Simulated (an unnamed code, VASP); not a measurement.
## P: VASP beside the unnamed code

INCAR

```
ALGO     = Normal         # electronic algorithm
EDIFF    = 1E-6           # SCF threshold, eV
ENCUT    = 520            # plane-wave cutoff, eV
GGA      = PS             # functional
ISIF     = 2              # what is computed and relaxed
ISMEAR   = 0              # smearing method
LASPH    = True           # aspherical terms in the spheres
LCHARG   = False          # write CHGCAR
LREAL    = False          # projectors in reciprocal space
LWAVE    = False          # write WAVECAR
NBANDS   = 18             # bands
NELM     = 100            # most SCF steps
PREC     = Accurate       # precision mode
SIGMA    = 0.05           # smearing width, eV
```

The input KPOINTS:

```
k-points
0
Gamma
  8 1 6
```

POSCAR

```
P
1.0
    3.1195413340      0.0000000000      0.0000000000
    0.0000000000     33.1141794405      0.0000000000
    0.0000000000      0.0000000000      4.6320847100
P
4
Direct
    0.0000000000      0.9702614300      0.5921507200
    0.0000000000      0.0297385700      0.4078492800
    0.5000000000      0.0297385700      0.0921507200
    0.5000000000      0.9702614300      0.9078492800
```

Input for the unnamed code:

```yaml
crystal:
  lattice:
    - [3.119541334, 0.0, 0.0]
    - [0.0, 33.1141794405, 0.0]
    - [0.0, 0.0, 4.63208471]
  atoms:
    - { symbol: P, position: [0.0, 0.97026143, 0.59215072] }
    - { symbol: P, position: [0.0, 0.02973857, 0.40784928] }
    - { symbol: P, position: [0.5, 0.02973857, 0.09215072] }
    - { symbol: P, position: [0.5, 0.97026143, 0.90784928] }
basis:
  ecutwfc: 420
kpoints:
  mp_grid: { grid: [8, 1, 6] }
hamiltonian:
  xc: pbesol
scf:
  occupations: { method: gaussian, width: 0.05 }
output:
  forces: true
  stress: true
  eigenvalues: true
```

Change from the starting cell: strain -0.050 along x and y, +0.000 along z, atoms carried along.

Alike in both runs: task single point; functional PBEsol; k mesh 8 × 1 × 6; occupations gaussian, width 0.05 eV; no spin polarisation.

```csv
,VASP,unnamed code
version,VASP 6.6.1,unnamed code
potentials or method,"VASP PAW PBE potentials, release 64 (P)","scalar-relativistic, plane waves, PAW"
plane-wave cutoff (eV),520,420
valence electrons in the cell,20,20
```

```csv
,VASP,unnamed code,unnamed code less VASP
gap on the k mesh at the Fermi level (eV),1.01,0.98,-0.036
least direct gap on the mesh (eV),1.12,1.10,-0.016
rms of the force components (eV/Å),0.666,0.680,+0.0139
```

VASP's potentials were made for PBE, not for PBEsol. Atom by atom the forces differ by 0.014 eV/Å (rms over components).

Run times:

|  | VASP | unnamed code |
| --- | --- | --- |
| wall time | not given | 9.6 s |
| run on | 1 core | 1 thread |
| processor | Intel Xeon Platinum 8259CL (Skylake/Cascade Lake) | Intel Xeon at 2.7 GHz |
| launch command | `mpirun -np 1 vasp_std > vasp.out` | `dft run input.yaml --threads 1 --pin off --max-ram 2560MiB --backend cpu --events-out ev --progress --plain --runs-dir out` |

Each time is that of a single run on a host shared with other jobs, which can slow it. A time includes anything else that the run computed. The unnamed code was a development build. These times show the scale of the cost.
